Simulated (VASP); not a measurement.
# MnO (I-4m2) in VASP: single point with PBE

Aim: the single point of MnO with PBE.

All numbers are computed with VASP 6.6.1; they aren't measurements. Logs are shortened: lines on timing, memory, paths and dates and some standing lists are left out, and cuts for length are marked.

## (1) The cell of the first run

The structure is tetragonal, space group I-4m2 (No. 119). Conventional cell: a = 3.446 Å, b = 3.446 Å, c = 4.678 Å, α = 90.00°, β = 90.00°, γ = 90.00°. Mn (site symmetry -4m2) has 4 O at 2.08 Å within 2.8 Å. O (site symmetry -4m2) has 4 Mn at 2.08 Å within 2.8 Å.

## (2) Single point, PBE, collinear spin, ferromagnetic start

File INCAR:

```
SYSTEM = MnO
  PREC = Accurate
  ENCUT = 520
  EDIFF = 1E-6
  ISMEAR = -1
  SIGMA = 0.05
  LREAL = .FALSE.
  LASPH = .TRUE.
  NELM = 150
  ALGO = Normal
  ISIF = 2
  LWAVE = .FALSE.
  LCHARG = .FALSE.
  ISPIN = 2
  MAGMOM = 4 0
  LORBIT = 11
  LMAXMIX = 4
  GGA = PE
  NBANDS = 20
```

File KPOINTS:

```
Automatic mesh
0
G
  8 8 8
  0 0 0
```

File POSCAR:

```
MnO
1.0
    0.0000000000      2.4365134300      2.3390528928
    2.4365134300      0.0000000000      2.3390528928
    2.4365134300      2.4365134300      0.0000000000
Mn O
1 1
Direct
    0.0000000000      0.0000000000      0.0000000000
    0.2500000000      0.2500000000      0.2500000000
```

Potentials or basis: VASP PAW PBE potentials, release 64 (Mn_pv, O).

The run is started by

```console
cat potpaw_PBE.64/Mn_pv/POTCAR potpaw_PBE.64/O/POTCAR > POTCAR
mpirun -np 1 vasp_std > vasp.out
```

OUTCAR:

```text
SYSTEM = MnO
   PREC = Accurate
   ENCUT = 520
   EDIFF = 1E-6
   ISMEAR = -1
   LREAL = .FALSE.
   LASPH = .TRUE.
   NELM = 150
   ISIF = 2
   ISPIN = 2
   LORBIT = 11
   GGA = PE

 ion  position               nearest neighbor table
   1  0.000  0.000  0.000-   2 2.08   2 2.08   2 2.08   2 2.08
   2  0.250  0.250  0.250-   1 2.08   1 2.08   1 2.08   1 2.08

  LATTYP: Found a body centered tetragonal cell.
 ALAT       =     3.4457503376
 C/A-ratio  =     1.3576450199

  Lattice vectors:

 A1 = (   0.0000000000,  -2.4365134300,  -2.3390528928)
 A2 = (   0.0000000000,   2.4365134300,  -2.3390528928)
 A3 = (   2.4365134300,   0.0000000000,   2.3390528928)

Analysis of symmetry for initial positions (statically):
=====================================================================
 Subroutine PRICEL returns:
 Original cell was already a primitive cell.

 Routine SETGRP: Setting up the symmetry group for a
 body centered tetragonal supercell.

 Subroutine GETGRP returns: Found  8 space group operations
 (whereof  8 operations were pure point group operations)
 out of a pool of 16 trial point group operations.

The static configuration has the point symmetry D_2d.

Analysis of symmetry for dynamics (positions and initial velocities):
=====================================================================
 Subroutine PRICEL returns:
 Original cell was already a primitive cell.

 Routine SETGRP: Setting up the symmetry group for a
 body centered tetragonal supercell.

 Subroutine GETGRP returns: Found  8 space group operations
 (whereof  8 operations were pure point group operations)
 out of a pool of 16 trial point group operations.

The dynamic configuration has the point symmetry D_2d.

Analysis of structural, dynamic, and magnetic symmetry:
=====================================================================
 Subroutine PRICEL returns:
 Original cell was already a primitive cell.

 Routine SETGRP: Setting up the symmetry group for a
 body centered tetragonal supercell.

 Subroutine GETGRP returns: Found  8 space group operations
 (whereof  8 operations were pure point group operations)
 out of a pool of 16 trial point group operations.

The overall configuration has the point symmetry D_2d.

 Subroutine INISYM returns: Found  8 space group operations
 (whereof  8 operations are pure point group operations),
 and found     1 'primitive' translations

----------------------------------------------------------------------------------------

                                     Primitive cell

  volume of cell :      27.7720

  direct lattice vectors                    reciprocal lattice vectors
     0.000000000  2.436513430  2.339052893    -0.205211264  0.205211264  0.213761733
     2.436513430  0.000000000  2.339052893     0.205211264 -0.205211264  0.213761733
     2.436513430  2.436513430  0.000000000     0.205211264  0.205211264 -0.213761733

  length of vectors
     3.377538472  3.377538472  3.445750338     0.360440569  0.360440569  0.360440569

  position of ions in fractional coordinates (direct lattice)
     0.000000000  0.000000000  0.000000000
     0.250000000  0.250000000  0.250000000

  ion indices of the primitive-cell ions
   primitive index   ion index
                 1           1
                 2           2

----------------------------------------------------------------------------------------

 KPOINTS: Automatic mesh

Automatic generation of k-mesh.
 Grid dimensions read from file:
 generate k-points for:    8    8    8

 Generating k-lattice:

  Cartesian coordinates                     Fractional coordinates (reciprocal lattice)
    -0.025651408  0.025651408  0.026720217     0.125000000  0.000000000  0.000000000
     0.025651408 -0.025651408  0.026720217     0.000000000  0.125000000  0.000000000
     0.025651408  0.025651408 -0.026720217     0.000000000  0.000000000  0.125000000

  Length of vectors
     0.045055071  0.045055071  0.045055071

  Shift w.r.t. Gamma in fractional coordinates (k-lattice)
     0.000000000  0.000000000  0.000000000

 Subroutine IBZKPT returns following result:
 ===========================================

 Found     59 irreducible k-points:

 Following reciprocal coordinates:
            Coordinates               Weight
  0.000000  0.000000  0.000000      1.000000
  0.125000  0.000000  0.000000      8.000000
  0.250000  0.000000  0.000000      8.000000
  0.375000  0.000000  0.000000      8.000000
  0.500000  0.000000  0.000000      4.000000
  0.125000  0.125000  0.000000      2.000000
[... 16 lines left out ...]
  0.250000  0.000000  0.125000     16.000000
  0.375000  0.000000  0.125000     16.000000
 [... further k-points ...]
   k-points           NKPTS =     59   k-points in BZ     NKDIM =     59   number of bands    NBANDS=     20
   number of dos      NEDOS =    301   number of ions     NIONS =      2
   total plane-waves  NPLWV =  21952
   dimension x,y,z NGX =    28 NGY =   28 NGZ =   28
   dimension x,y,z NGXF=    56 NGYF=   56 NGZF=   56
   ions per type =               1   1
   NGX,Y,Z   is equivalent  to a cutoff of  13.78, 13.78, 13.51 a.u.
   NGXF,Y,Z  is equivalent  to a cutoff of  27.56, 27.56, 27.02 a.u.
 SYSTEM =  MnO
   PREC   = accura    normal or accurate (medium, high low for compatibility)
   ISTART =      0    job   : 0-new  1-cont  2-samecut
   ICHARG =      2    charge: 1-file 2-atom 10-const
   ISPIN  =      2    spin polarized calculation?
   LNONCOLLINEAR =      F non collinear calculations
   LSORBIT =      F    spin-orbit coupling
   LASPH  =      T    aspherical Exc in radial PAW
   ENCUT  =  520.0 eV  38.22 Ry    6.18 a.u.   6.28  6.28  6.41*2*pi/ulx,y,z
   NELM   =    150;   NELMIN=  2; NELMDL= -5     # of ELM steps
   EDIFF  = 0.1E-05   stopping-criterion for ELM
   LREAL  =      F    real-space projection
   EDIFFG = 0.1E-04   stopping-criterion for IOM
   NSW    =      0    number of steps for IOM
   IBRION =     -1    ionic relax: 0-MD 1-quasi-New 2-CG
   NFREE  =      0    steps in history (QN), initial steepest desc. (CG)
   ISIF   =      2    stress and relaxation
   ISYM   =      2    0-nonsym 1-usesym 2-fastsym
   POTIM  = 0.5000    time-step for ionic-motion
   TEBEG  =    0.0;   TEEND  =   0.0 temperature during run
   PSTRESS=    0.0 pullay stress
   NELECT =      19.0000    total number of electrons
   NUPDOWN=      -1.0000    fix difference up-down
   EMIN   =  10.00;   EMAX   =-10.00  energy-range for DOS
   EFERMI =   0.00;   METHOD = LEGACY
   ISMEAR =    -1;   SIGMA  =   0.05  broadening in eV -4-tet -1-fermi 0-gaus
   EFERMI_NEDOS =   21; number of points for ismear=-14 and -15
   IALGO  =     38    algorithm
   IMIX   =      4    mixing-type and parameters
     AMIX     =   0.40;   BMIX     =  1.00
     AMIX_MAG =   1.60;   BMIX_MAG =  1.00
  volume/ion in A,a.u.               =      13.89        93.71
  Fermi-wavevector in a.u.,A,eV,Ry     =   1.442525  2.725978 28.312086  2.080880
  Thomas-Fermi vector in A             =   2.561036
   LORBIT       =     11    0 simple, 1 ext, 2 COOP (PROOUT), +10 PAW based schemes
   GGA     = PE    functional components
   LHFCALC =     F    Hartree Fock is set to
   AEXX    =    0.0000 exact exchange contribution
   IVDW    =     0    specifies the selected vdW correction
   LEPSILON=     F    determine dielectric tensor
   LRPA    =     F    only Hartree local field effects (RPA)
 spin polarized calculation
  energy-cutoff  :      520.00
  volume of cell :       27.77
 maximum number of plane-waves:       772
 NGX is ok and might be reduce to    28
   NGX = 13   NGY = 13   NGZ = 13

 number of electron      19.0000005 magnetization       4.9957244

 Free energy of the ion-electron system (eV)
  ---------------------------------------------------
  ext. energy  EPLUGINS =         0.00000000
  ---------------------------------------------------
  free energy    TOTEN  =       -16.41297522 eV

  energy without entropy =      -16.41078144  energy(sigma->0) =      -16.41187833

 E-fermi :   5.2627     XC(G=0): -10.3535

 val. band max:        5.2383974284   @ k =   0.0000   0.0000   0.0000
 cond. band min:       5.3059810339   @ k =   0.1250   0.0000   0.0000
 fundamental gap:      0.0675836055
 Fermi energy:         5.2627312378

 spin component 1

 k-point     1 :       0.0000    0.0000    0.0000
  band No.  band energies     occupation
      1     -45.2376      1.00000
      2     -45.2206      1.00000
      3     -45.2206      1.00000
      4     -14.2712      1.00000
      5      -0.6778      1.00000
      6      -0.6778      1.00000
[... 12 lines left out ...]
     19      22.2250      0.00000
     20      22.8773      0.00000

 k-point     2 :       0.1250    0.0000    0.0000
  band No.  band energies     occupation
      1     -45.2395      1.00000
      2     -45.2231      1.00000
      3     -45.2213      1.00000
      4     -14.2077      1.00000
      5      -0.8845      1.00000
      6      -0.6303      1.00000
[... 12 lines left out ...]
     19      22.0934      0.00000
     20      24.8052      0.00000

 k-point     3 :       0.2500    0.0000    0.0000
  band No.  band energies     occupation
      1     -45.2456      1.00000
      2     -45.2275      1.00000
      3     -45.2231      1.00000
      4     -14.0534      1.00000
      5      -1.2328      1.00000
      6      -0.5276      1.00000
[... 12 lines left out ...]
     19      21.8315      0.00000
     20      27.3079      0.00000

 k-point     4 :       0.3750    0.0000    0.0000
  band No.  band energies     occupation
      1     -45.2532      1.00000
      2     -45.2305      1.00000
      3     -45.2248      1.00000
      4     -13.8979      1.00000
      5      -1.3823      1.00000
      6      -0.4465      1.00000
[... 429 lines left out ...]
 k-point    23 :       0.2500    0.0000    0.1250
  band No.  band energies     occupation
      1     -45.2427      1.00000
      2     -45.2291      1.00000
      3     -45.2233      1.00000
      4     -14.0664      1.00000
      5      -1.2370      1.00000
      6      -0.5021      1.00000
[... 12 lines left out ...]
     19      23.8788      0.00000
     20      26.0450      0.00000

 k-point    24 :       0.3750    0.0000    0.1250
  band No.  band energies     occupation
      1     -45.2497      1.00000
      2     -45.2323      1.00000
      3     -45.2254      1.00000
      4     -13.9121      1.00000
      5      -1.3443      1.00000
      6      -0.4515      1.00000
[... 12 lines left out ...]
     19      23.9260      0.00000
     20      27.0305      0.00000

 [... further k-points ...]

 spin component 2

 k-point     1 :       0.0000    0.0000    0.0000
  band No.  band energies     occupation
      1     -40.4865      1.00000
      2     -40.4742      1.00000
      3     -40.4742      1.00000
      4     -13.8393      1.00000
      5       0.6401      1.00000
      6       0.6401      1.00000
[... 12 lines left out ...]
     19      23.6076      0.00000
     20      24.3735      0.00000

 k-point     2 :       0.1250    0.0000    0.0000
  band No.  band energies     occupation
      1     -40.4893      1.00000
      2     -40.4773      1.00000
      3     -40.4751      1.00000
      4     -13.7777      1.00000
      5       0.3463      1.00000
      6       0.6625      1.00000
[... 12 lines left out ...]
     19      23.5535      0.00000
     20      25.9716      0.00000

 k-point     3 :       0.2500    0.0000    0.0000
  band No.  band energies     occupation
      1     -40.4992      1.00000
      2     -40.4817      1.00000
      3     -40.4774      1.00000
      4     -13.6278      1.00000
      5      -0.1854      1.00000
      6       0.7098      1.00000
[... 12 lines left out ...]
     19      23.2525      0.00000
     20      28.6612      0.00000

 k-point     4 :       0.3750    0.0000    0.0000
  band No.  band energies     occupation
      1     -40.5110      1.00000
      2     -40.4842      1.00000
      3     -40.4796      1.00000
      4     -13.4764      1.00000
      5      -0.5383      1.00000
      6       0.7468      1.00000
[... 429 lines left out ...]
 k-point    23 :       0.2500    0.0000    0.1250
  band No.  band energies     occupation
      1     -40.4946      1.00000
      2     -40.4845      1.00000
      3     -40.4777      1.00000
      4     -13.6404      1.00000
      5      -0.1129      1.00000
      6       0.7024      1.00000
[... 12 lines left out ...]
     19      25.2412      0.00000
     20      27.4013      0.00000

 k-point    24 :       0.3750    0.0000    0.1250
  band No.  band energies     occupation
      1     -40.5060      1.00000
      2     -40.4869      1.00000
      3     -40.4805      1.00000
      4     -13.4901      1.00000
      5      -0.4163      1.00000
      6       0.6942      1.00000
[... 12 lines left out ...]
     19      25.2625      0.00000
     20      28.2348      0.00000

 [... further k-points ...]

------------------------ aborting loop because EDIFF is reached ----------------------------------------

  FORCE on cell =-STRESS in cart. coord.  units (eV):
  Direction    XX          YY          ZZ          XY          YZ          ZX
  --------------------------------------------------------------------------------------
  -------------------------------------------------------------------------------------
  Total       -0.0950512     -0.0950512      0.0403651      0.0000000     -0.0000000     -0.0000000
  in kB       -5.4835318     -5.4835318      2.3286739      0.0000000     -0.0000000     -0.0000000
  external PRESSURE =      -2.8794632 kB  Pullay stress =       0.0000000 kB

 VOLUME and BASIS-vectors are now :
 -----------------------------------------------------------------------------
  energy-cutoff  :      520.00
  volume of cell :       27.77
      direct lattice vectors                 reciprocal lattice vectors
     0.000000000  2.436513430  2.339052893    -0.205211264  0.205211264  0.213761733
     2.436513430  0.000000000  2.339052893     0.205211264 -0.205211264  0.213761733
     2.436513430  2.436513430  0.000000000     0.205211264  0.205211264 -0.213761733

 POSITION                                       TOTAL-FORCE (eV/Angst)
 -----------------------------------------------------------------------------------
      0.00000      0.00000      0.00000         0.000000      0.000000      0.000000
      1.21826      1.21826      1.16953        -0.000000     -0.000000      0.000000
 -----------------------------------------------------------------------------------
    total drift:                               -0.000000     -0.000000     -0.000001

  FREE ENERGIE OF THE ION-ELECTRON SYSTEM (eV)
  ---------------------------------------------------
  free  energy   TOTEN  =       -16.4129752190 eV

  energy  without entropy=      -16.4107814373  energy(sigma->0) =      -16.41187833

 total charge

# of ion       s       p       d       tot
------------------------------------------
    1        0.231   6.209   4.931  11.370
    2        1.554   3.438   0.000   4.992
--------------------------------------------------
tot          1.785   9.646   4.931  16.362

 magnetization (x)

# of ion       s       p       d       tot
------------------------------------------
    1        0.037   0.057   4.332   4.426
    2        0.019   0.172   0.000   0.191
--------------------------------------------------
tot          0.056   0.229   4.332   4.617
```

Run time: 1.9 min. Hardware: 1 thread of AMD EPYC 7R13, shared host; peak memory 0.17 GiB.

What came out:

| Item | Value |
| --- | --- |
| Free energy | -16.4130 eV |
| Pressure | -0.3 GPa |
| Net moment | 5.00 μB per cell |
| Site moments | Mn +4.43; O +0.19 μB |
| Valence electrons inside the program's atomic spheres | Mn 11.37; O 4.99 |

Caveat: a cell with one magnetic atom can't hold antiferromagnetic order, which such compounds often take; semilocal functionals often make such compounds metallic where correlation or magnetic order opens a gap, which also shifts bond lengths.
